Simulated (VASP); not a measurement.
# BeTe (I-4m2) in VASP: further runs, part 2 of 2

VASP 6.6.1. The steps go on from the part before.

## 3. Relaxation of the atoms, r2SCAN (strained cell)

File POSCAR:

```
BeTe
1.0
    0.0000000000      2.8357469363      2.8003884957
    2.8357469363      0.0000000000      2.8003884957
    2.8357469363      2.8357469363      0.0000000000
Be Te
1 1
Direct
    0.0000000000      0.0000000000      0.0000000000
    0.2500000000      0.2500000000      0.2500000000
```

File INCAR.step1:

```
SYSTEM = BeTe
ALGO = Normal ; EDIFF = 1E-5
EDIFFG = -0.01 ; ENCUT = 580
GGA = PE ; GGA_COMPAT = .False.
IBRION = 2 ; ISMEAR = 0
LASPH = .True. ; LCHARG = .False.
LREAL = .False. ; LWAVE = .True.
NELM = 120 ; NELMIN = 4
NSW = 100 ; PREC = Accurate
SIGMA = 0.02
```

File INCAR.step2:

```
SYSTEM = BeTe
ALGO = Normal ; EDIFF = 1E-7
EDIFFG = -0.002 ; ENCUT = 580
GGA_COMPAT = .False. ; IBRION = 2
ISIF = 2 ; ISMEAR = 0
ISTART = 1 ; LASPH = .True.
LCHARG = .False. ; LMIXTAU = .True.
LREAL = .False. ; LWAVE = .False.
METAGGA = R2SCAN ; NELM = 120
NELMIN = 4 ; NSW = 60
PREC = Accurate ; SIGMA = 0.02
```

File KPOINTS:

```
k-points
0
Gamma
  8 8 8
  0 0 0
```

Potentials or basis: VASP PAW PBE potentials, release 64 (Be, Te).

The run is started by

```console
> cat potpaw_PBE.64/Be/POTCAR potpaw_PBE.64/Te/POTCAR > POTCAR
> cp INCAR.step1 INCAR
> mpirun -np 1 vasp_std > vasp.out
> cp INCAR.step2 INCAR
> mpirun -np 1 vasp_std > vasp.out
```

OUTCAR:

```text
SYSTEM = BeTe
   EDIFF = 1E-7
   EDIFFG = -0.002
   ENCUT = 580
   IBRION = 2
   ISIF = 2
   ISMEAR = 0
   ISTART = 1
   LASPH = .True.
   LREAL = .False.
   METAGGA = R2SCAN
   NELM = 120
   NELMIN = 4
   NSW = 60
   PREC = Accurate

 ion  position               nearest neighbor table
   1  0.000  0.000  0.000-   2 2.45   2 2.45   2 2.45   2 2.45
   2  0.250  0.250  0.250-   1 2.45   1 2.45   1 2.45   1 2.45

  LATTYP: Found a body centered tetragonal cell.
 ALAT       =     4.0103517768
[... 457 lines left out ...]

  FORCE on cell =-STRESS in cart. coord.  units (eV):
  Direction    XX          YY          ZZ          XY          YZ          ZX
  --------------------------------------------------------------------------------------
  -------------------------------------------------------------------------------------
  Total        0.0571648      0.0571648      0.2740859      0.0000000     -0.0000000      0.0000000
  in kB        2.0335559      2.0335559      9.7502103      0.0000000     -0.0000000      0.0000000
  external PRESSURE =       4.6057741 kB  Pullay stress =       0.0000000 kB

 VOLUME and BASIS-vectors are now :
 -----------------------------------------------------------------------------
  energy-cutoff  :      580.00
  volume of cell :       45.04
      direct lattice vectors                 reciprocal lattice vectors
     0.000000000  2.835746936  2.800388496    -0.176320388  0.176320388  0.178546655
     2.835746936  0.000000000  2.800388496     0.176320388 -0.176320388  0.178546655
     2.835746936  2.835746936  0.000000000     0.176320388  0.176320388 -0.178546655

 POSITION                                       TOTAL-FORCE (eV/Angst)
 -----------------------------------------------------------------------------------
      0.00000      0.00000      0.00000        -0.000000     -0.000000     -0.000000
      1.41787      1.41787      1.40019         0.000000      0.000000      0.000000
 -----------------------------------------------------------------------------------
    total drift:                                0.000000      0.000000      0.000000

  FREE ENERGIE OF THE ION-ELECTRON SYSTEM (eV)
  ---------------------------------------------------
  free  energy   TOTEN  =       -30.6839259333 eV

  energy  without entropy=      -30.6839259333  energy(sigma->0) =      -30.68392593

 reached required accuracy - stopping structural energy minimisation
```

OSZICAR.step1:

```text
N       E                     dE             d eps       ncg     rms          rms(c)
DAV:   1     0.223557059293E+02    0.22356E+02   -0.35517E+03   944   0.875E+02
DAV:   2    -0.699951032352E+01   -0.29355E+02   -0.28469E+02  1384   0.102E+02
DAV:   3    -0.774506952112E+01   -0.74556E+00   -0.74556E+00  1232   0.223E+01
DAV:   4    -0.774949738449E+01   -0.44279E-02   -0.44279E-02  1408   0.196E+00
DAV:   5    -0.774950852865E+01   -0.11144E-04   -0.11144E-04  1296   0.826E-02    0.407E+00
DAV:   6    -0.765135803549E+01    0.98150E-01   -0.13633E-01  1056   0.189E+00    0.245E+00
DAV:   7    -0.762180811301E+01    0.29550E-01   -0.11238E-01  1288   0.182E+00    0.464E-01
DAV:   8    -0.762239090230E+01   -0.58279E-03   -0.57027E-03  1024   0.535E-01    0.804E-02
DAV:   9    -0.762265185696E+01   -0.26095E-03   -0.35439E-04  1272   0.148E-01    0.226E-02
DAV:  10    -0.762268715386E+01   -0.35297E-04   -0.53127E-05  1056   0.447E-02    0.185E-02
DAV:  11    -0.762269143513E+01   -0.42813E-05   -0.34151E-06   968   0.136E-02
   1 F= -.76226914E+01 E0= -.76226914E+01  d E =-.762269E+01
```

It took 1.8 min on 1 thread of Intel Xeon 8259CL, shared host; peak memory 0.2 GiB.

Results:

| Quantity | Value |
| --- | --- |
| Free energy | -30.6839 eV |
| Pressure after relaxing | 0.5 GPa |
| Band gap on the k mesh | 2.25 eV (least direct gap 3.96 eV) |

Stress tensor (GPa, compression positive):
```
0.20 0.00 0.00
0.00 0.20 0.00
0.00 0.00 0.98
```

Final structure:
```xyz
2
Lattice="0.0000 2.8357 2.8004 2.8357 0.0000 2.8004 2.8357 2.8357 0.0000" Properties=species:S:1:pos:R:3 pbc="T T T"
Be    0.0000    0.0000    0.0000
Te    1.4179    1.4179    1.4002
```

Caveat: the cell differs from its parent crystal (strained cell); the PAW data sets were made with another functional, which shifts forces and pressure a little; spin-orbit coupling is left out, which moves the levels of the heavy elements.

## 4. Relaxation of the atoms, r2SCAN (strained cell)

File POSCAR:

```
BeTe
1.0
    0.0000000000      2.8364345078      2.8003884957
    2.8364345078      0.0000000000      2.8003884957
    2.8364345078      2.8364345078      0.0000000000
Be Te
1 1
Direct
    0.0000000000      0.0000000000      0.0000000000
    0.2500000000      0.2500000000      0.2500000000
```

File INCAR.step1:

```
SYSTEM = BeTe
PREC = Accurate
ENCUT = 580
ISMEAR = 0
SIGMA = 0.02
LREAL = .FALSE.
LASPH = .TRUE.
NELM = 120
GGA = PE
ALGO = Normal
EDIFF = 1E-5
LWAVE = .TRUE.
LCHARG = .FALSE.
GGA_COMPAT = .FALSE.
IBRION = 2
EDIFFG = -0.01
NELMIN = 4
NSW = 100
```

File INCAR.step2:

```
SYSTEM = BeTe
PREC = Accurate
ENCUT = 580
EDIFF = 1E-7
ISMEAR = 0
SIGMA = 0.02
LREAL = .FALSE.
LASPH = .TRUE.
NELM = 120
ALGO = Normal
ISIF = 2
LWAVE = .FALSE.
LCHARG = .FALSE.
METAGGA = R2SCAN
LMIXTAU = .TRUE.
IBRION = 2
NSW = 60
EDIFFG = -0.002
ISTART = 1
GGA_COMPAT = .FALSE.
NELMIN = 4
```

File KPOINTS:

```
regular mesh
0
G
  8 8 8
  0 0 0
```

The run is started by

```console
> cat potpaw_PBE.64/Be/POTCAR potpaw_PBE.64/Te/POTCAR > POTCAR
> cp INCAR.step1 INCAR
> mpirun -np 1 vasp_std > vasp.out
> cp INCAR.step2 INCAR
> mpirun -np 1 vasp_std > vasp.out
```

Run time: 1.9 min. Hardware: 1 thread of Intel Xeon 8259CL, shared host; peak memory 0.2 GiB.

Results (log left out):

- Free energy: -30.6840 eV
- Pressure after relaxing: 0.4 GPa
- Band gap on the k mesh: 2.25 eV (least direct gap 3.96 eV)

Stress tensor (GPa, compression positive):
```
0.17 0.00 0.00
0.00 0.17 0.00
0.00 0.00 0.95
```

Final structure:
```
CELL_PARAMETERS angstrom
0.00000 2.83643 2.80039
2.83643 0.00000 2.80039
2.83643 2.83643 0.00000
ATOMIC_POSITIONS crystal
Be 0.00000 0.00000 0.00000
Te 0.25000 0.25000 0.25000
```

Levels at points of the mesh, in eV from the valence-band top:
| k point | band 1 | band 2 | band 3 | band 4 | band 5 | band 6 | band 7 | band 8 |
| --- | --- | --- | --- | --- | --- | --- | --- | --- |
| (0.00, 0.00, 0.00) | -12.77 | -0.07 | -0.07 | 0.00 | 3.96 | 3.99 | 3.99 | 4.39 |
| (0.50, 0.00, 0.00) | -11.35 | -5.75 | -1.26 | -1.15 | 3.48 | 4.93 | 5.02 | 8.43 |
| (0.50, 0.50, 0.00) | -10.79 | -5.29 | -2.82 | -2.82 | 2.25 | 2.88 | 10.48 | 10.48 |
| (0.50, 0.00, 0.50) | -10.84 | -5.36 | -2.74 | -2.71 | 2.34 | 2.99 | 10.42 | 10.49 |

Caveat: the cell differs from its parent crystal (strained cell); the PAW data sets were made with another functional, which shifts forces and pressure a little; spin-orbit coupling is left out, which moves the levels of the heavy elements. A k mesh can miss the band edges.
